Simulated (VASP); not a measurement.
# ZrSe2 in VASP: single point with PBE+D3(BJ)

Aim: the single point of ZrSe2 with PBE+D3(BJ).

Program: VASP 6.6.1. These are calculated values, not measurements. Logs are shortened: lines on timing, memory, paths and dates and some standing lists are left out, and cuts for length are marked.

### 1 The cell of the first run

The cell holds a slab with vacuum, 3 atoms: a = 3.810 Å, b = 3.810 Å, c = 24.397 Å, α = 90.00°, β = 90.00°, γ = 120.00°.

### 2 Single point, PBE+D3(BJ)

INCAR reads:

```
SYSTEM = ZrSe2
PREC = Accurate
ENCUT = 400
EDIFF = 1E-6
ISMEAR = 0
SIGMA = 0.05
LREAL = .False.
LASPH = .True.
NELM = 120
ALGO = Normal
ISIF = 2
LWAVE = .False.
LCHARG = .False.
LDIPOL = .True.
IDIPOL = 3
DIPOL = 0.5 0.5 0.250
GGA = PE
IVDW = 12
NBANDS = 19
GGA_COMPAT = .False.
NELMDL = -8
```

KPOINTS reads:

```
regular mesh
0
Gamma
  9 9 1
  0 0 0
```

POSCAR reads:

```
ZrSe2
1.0
    3.8100755996      0.0000000000      0.0000000000
   -1.9050377998      3.2996222596      0.0000000000
    0.0000000000      0.0000000000     24.3967316619
Zr Se
1 2
Direct
    0.0000000000      0.0000000000      0.2497794801
    0.3333333333      0.6666666667      0.3151080238
    0.6666666667      0.3333333333      0.1844509364
```

Potentials or basis: VASP PAW PBE potentials, release 64 (Zr_sv, Se).

Run with:

```console
cat potpaw_PBE.64/Zr_sv/POTCAR potpaw_PBE.64/Se/POTCAR > POTCAR
mpirun -np 1 vasp_std > vasp.out
```

OUTCAR:

```text
SYSTEM = ZrSe2
   PREC = Accurate
   ENCUT = 400
   EDIFF = 1E-6
   ISMEAR = 0
   LREAL = .False.
   LASPH = .True.
   NELM = 120
   ISIF = 2
   GGA = PE
   IVDW = 12
   NELMDL = -8
 IVDW          = 12

 ion  position               nearest neighbor table
   1  0.000  0.000  0.250-   2 2.72   3 2.72   2 2.72   3 2.72   2 2.72   3 2.72
   2  0.333  0.667  0.315-   1 2.72   1 2.72   1 2.72
   3  0.667  0.333  0.184-   1 2.72   1 2.72   1 2.72

  LATTYP: Found a hexagonal cell.
 ALAT       =     3.8100755996
 C/A-ratio  =     6.4032145883

  Lattice vectors:

 A1 = (   3.8100755996,   0.0000000000,   0.0000000000)
 A2 = (  -1.9050377998,   3.2996222596,   0.0000000000)
 A3 = (   0.0000000000,   0.0000000000,  24.3967316619)

Analysis of symmetry for initial positions (statically):
=====================================================================
 Subroutine PRICEL returns:
 Original cell was already a primitive cell.

 Routine SETGRP: Setting up the symmetry group for a
 hexagonal supercell.

 Subroutine GETGRP returns: Found 12 space group operations
 (whereof  6 operations were pure point group operations)
 out of a pool of 24 trial point group operations.

The static configuration has the point symmetry C_3v.
 The point group associated with its full space group is D_3d.

Analysis of symmetry for dynamics (positions and initial velocities):
=====================================================================
 Subroutine PRICEL returns:
 Original cell was already a primitive cell.

 Routine SETGRP: Setting up the symmetry group for a
 hexagonal supercell.

 Subroutine GETGRP returns: Found 12 space group operations
 (whereof  6 operations were pure point group operations)
 out of a pool of 24 trial point group operations.

The dynamic configuration has the point symmetry C_3v.
 The point group associated with its full space group is D_3d.

 Subroutine INISYM returns: Found 12 space group operations
 (whereof  6 operations are pure point group operations),
 and found     1 'primitive' translations

----------------------------------------------------------------------------------------

                                     Primitive cell

  volume of cell :     306.7111

  direct lattice vectors                    reciprocal lattice vectors
[... 80 lines left out ...]
   IBRION =     -1    ionic relax: 0-MD 1-quasi-New 2-CG
   NFREE  =      0    steps in history (QN), initial steepest desc. (CG)
   ISIF   =      2    stress and relaxation
   ISYM   =      2    0-nonsym 1-usesym 2-fastsym
   POTIM  = 0.5000    time-step for ionic-motion
   TEBEG  =    0.0;   TEEND  =   0.0 temperature during run
   PSTRESS=    0.0 pullay stress
   NELECT =      24.0000    total number of electrons
   NUPDOWN=      -1.0000    fix difference up-down
   EMIN   =  10.00;   EMAX   =-10.00  energy-range for DOS
   EFERMI =   0.00;   METHOD = LEGACY
   ISMEAR =     0;   SIGMA  =   0.05  broadening in eV -4-tet -1-fermi 0-gaus
   EFERMI_NEDOS =   21; number of points for ismear=-14 and -15
   IALGO  =     38    algorithm
   IMIX   =      4    mixing-type and parameters
     AMIX     =   0.40;   BMIX     =  1.00
     AMIX_MAG =   1.60;   BMIX_MAG =  1.00
  volume/ion in A,a.u.               =     102.24       689.93
  Fermi-wavevector in a.u.,A,eV,Ry     =   0.700221  1.323227  6.671074  0.490310
  Thomas-Fermi vector in A             =   1.784315
   LORBIT       =      0    0 simple, 1 ext, 2 COOP (PROOUT), +10 PAW based schemes
   GGA     = PE    functional components
   LHFCALC =     F    Hartree Fock is set to
   AEXX    =    0.0000 exact exchange contribution
   IVDW    =    12    specifies the selected vdW correction
   LEPSILON=     F    determine dielectric tensor
   LRPA    =     F    only Hartree local field effects (RPA)
 non-spin polarized calculation
 Gauss-broadening in eV      SIGMA  =   0.05
  energy-cutoff  :      400.00
  volume of cell :      306.71
 maximum number of plane-waves:      5600
 NGX is ok and might be reduce to    28
   NGX = 13   NGY = 13   NGZ = 79

 dipolmoment           0.000000      0.000000     -0.000000 electrons x Angstroem

 number of electron      23.9999999 magnetization

 dipolmoment           0.000000      0.000000      0.000000 electrons x Angstroem

 Free energy of the ion-electron system (eV)
  ---------------------------------------------------
  ext. energy  EPLUGINS =         0.00000000
  ---------------------------------------------------
  free energy    TOTEN  =       -19.58996367 eV

  energy without entropy =      -19.58996367  energy(sigma->0) =      -19.58996367

 E-fermi :  -2.9447     XC(G=0):  -2.8245

 val. band max:       -3.1569274958   @ k =   0.0000   0.0000   0.0000
 cond. band min:      -2.6423131893   @ k =   0.4444  -0.0000   0.0000
 fundamental gap:      0.5146143065
 Fermi energy:        -2.9446900660

 k-point     1 :       0.0000    0.0000    0.0000
  band No.  band energies     occupation
      1     -52.6586      2.00000
      2     -30.6818      2.00000
      3     -30.5823      2.00000
      4     -30.5823      2.00000
      5     -16.0062      2.00000
      6     -15.1648      2.00000
[... 241 lines left out ...]
      6     -14.9986      2.00000
[... 11 lines left out ...]
     18       4.0914      0.00000
     19       4.6430      0.00000

------------------------ aborting loop because EDIFF is reached ----------------------------------------

 vacuum level on the upper side and lower side of the slab       (xc-potential included)        -0.054        -0.055

 Edisp (eV)   -0.79396

 E8    (eV) :    -0.3809

  FORCE on cell =-STRESS in cart. coord.  units (eV):
  Direction    XX          YY          ZZ          XY          YZ          ZX
  --------------------------------------------------------------------------------------
  -------------------------------------------------------------------------------------
  Total      -1.26961    -1.26961    -0.76654     0.00000     0.00000    -0.00000
  in kB      -6.63211    -6.63211    -4.00418     0.00000     0.00000    -0.00000
  external pressure =       -5.76 kB  Pullay stress =        0.00 kB

 VOLUME and BASIS-vectors are now :
 -----------------------------------------------------------------------------
  energy-cutoff  :      400.00
  volume of cell :      306.71
      direct lattice vectors                 reciprocal lattice vectors
     3.810075600  0.000000000  0.000000000     0.262461984  0.151532497  0.000000000
    -1.905037800  3.299622260  0.000000000     0.000000000  0.303064994  0.000000000
     0.000000000  0.000000000 24.396731662     0.000000000  0.000000000  0.040989097

 POSITION                                       TOTAL-FORCE (eV/Angst)
 -----------------------------------------------------------------------------------
      0.00000      0.00000      6.09380        -0.000000      0.000000     -0.000000
     -0.00000      2.19975      7.68761         0.000000     -0.000000     -0.226543
      1.90504      1.09987      4.50000        -0.000000     -0.000000      0.226543
 -----------------------------------------------------------------------------------
    total drift:                               -0.000000     -0.000000      0.000007

  FREE ENERGIE OF THE ION-ELECTRON SYSTEM (eV)
  ---------------------------------------------------
  free  energy   TOTEN  =       -20.3839266583 eV

  energy  without entropy=      -20.3839266583  energy(sigma->0) =      -20.38392666

 vacuum level on the upper side and lower side of the slab         2.382         2.382
```

Wall time 2 min (1 thread of Intel Xeon (Emerald Rapids), shared host); peak memory 0.37 GiB.

What came out:

```
Free energy                : -20.3839 eV
Largest force              : 0.227 eV/Å
Band gap on the k mesh     : 0.51 eV (least direct gap 1.12 eV)
Dispersion energy per atom : -0.265 eV
```

Forces in eV/Å, atoms in the order of the input:
```
Zr   0.000  0.000  0.000
Se   0.000  0.000 -0.227
Se   0.000  0.000  0.227
```

Caveat: semilocal functionals underestimate gaps, and a narrow one can read as zero.
